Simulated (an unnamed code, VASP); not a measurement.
# CaF2: VASP beside the unnamed code

```xyz
12
Lattice="5.4208 0.0000 0.0000 0.0000 -5.4208 0.0000 0.0000 0.0000 -5.4208" Properties=species:S:1:pos:R:3 pbc="T T T"
Ca    0.0000    0.0000    0.0000
Ca    2.7104   -2.7104    0.0000
Ca    2.7104    0.0000   -2.7104
Ca    0.0000   -2.7104   -2.7104
F     1.5143   -1.1961   -1.3552
F     4.0656   -4.0656   -1.3552
F     4.0656   -1.3552   -4.0656
F     1.3552   -4.0656   -4.0656
F     4.0656   -4.0656   -4.0656
F     1.3552   -1.3552   -4.0656
F     1.3552   -4.0656   -1.3552
F     4.0656   -1.3552   -1.3552
```

Alike in both runs: task single point; functional PBEsol; k mesh 4 × 4 × 4; occupations gaussian, width 0.05 eV; no spin polarisation.

|  | VASP | unnamed code |
| --- | --- | --- |
| version | VASP 6.6.1 | unnamed code |
| potentials or method | VASP PAW PBE potentials, release 64 (Ca_sv, F), cutoff 600 eV | scalar-relativistic, plane waves, PAW |
| valence electrons in the cell | 96 | 96 |

|  | VASP | unnamed code | unnamed code less VASP |
| --- | --- | --- | --- |
| gap on the k mesh at the Fermi level (eV) | 7.17 | 7.19 | +0.022 |
| least direct gap on the mesh (eV) | 7.17 | 7.19 | +0.022 |
| pressure (GPa) | 0.6 | 0.4 | -0.24 |
| traceless stress, the component that is largest in VASP (GPa) | -0.52 | -0.48 | +0.041 |
| rms of the force components (eV/Å) | 0.262 | 0.255 | -0.0065 |

VASP's potentials were made for PBE, not for PBEsol. Atom by atom the forces differ by 0.009 eV/Å (rms over components).

Cost of the runs:

- unnamed code: 4.9 s of wall time on 1 thread of an AMD EPYC 9R45 (Zen 5), started by `dft run input.yaml --threads 1 --pin off --max-ram 2560MiB --backend cpu --events-out ev --progress --plain --runs-dir out`.

Each time is that of a single run on a host shared with other jobs, which can slow it. A time includes anything else that the run computed. The unnamed code was a development build.
